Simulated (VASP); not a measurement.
Input of a VASP 6.6.1 run:

File INCAR:

```
SYSTEM = AlH2
PREC     = Accurate       ! precision mode
ENCUT    = 500            ! plane-wave cutoff, eV
EDIFF    = 1E-7           ! SCF threshold, eV
ISMEAR   = 0              ! smearing method
SIGMA    = 0.1            ! smearing width, eV
LREAL    = .FALSE.        ! projectors in reciprocal space
LASPH    = .TRUE.         ! aspherical terms in the spheres
NELM     = 120            ! most SCF steps
ALGO     = Normal         ! electronic algorithm
ISIF     = 3              ! what is computed and relaxed
LWAVE    = .FALSE.        ! write WAVECAR
LCHARG   = .FALSE.        ! write CHGCAR
GGA      = PE             ! functional
IBRION   = 2              ! ionic algorithm
NSW      = 100            ! ionic steps
EDIFFG   = -0.01          ! ionic threshold
GGA_COMPAT= .FALSE.      
NELMIN   = 4
```

Contents of KPOINTS:

```
Automatic mesh
0
G
  18 18 14
  0 0 0
```

Contents of POSCAR:

```
AlH2
1.0
    2.8019046590      0.0000000000      0.0000000000
   -1.4009523295      2.4265206137      0.0000000000
    0.0000000000      0.0000000000      3.1407706386
Al H
1 2
Direct
    0.0000000000      0.0000000000      0.0000000000
    0.6666666667      0.3333333333      0.5000000000
    0.3333333333      0.6666666667      0.5000000000
```

Potentials or basis: VASP PAW PBE potentials, release 64 (Al, H).

The run is started by

```bash
$ cat potpaw_PBE.64/Al/POTCAR potpaw_PBE.64/H/POTCAR > POTCAR
$ mpirun -np 1 vasp_std > vasp.out
```

(1) Estimate the space group after relaxing (to 0.1 Å).

(2) Estimate the band gap on the k mesh.

## Answers

(1) P6/mmm (No. 191).

(2) zero (an odd number of electrons rules out a gap without spin polarisation).

Caveat: an odd number of electrons without spin polarisation forces a metal; a magnetic or distorted state may lie lower.

The PBE cell relaxation behind this (3 atoms in its input) needed 2.9 min of wall time on one MPI rank of Intel Xeon 8481C. The host was shared with other jobs.
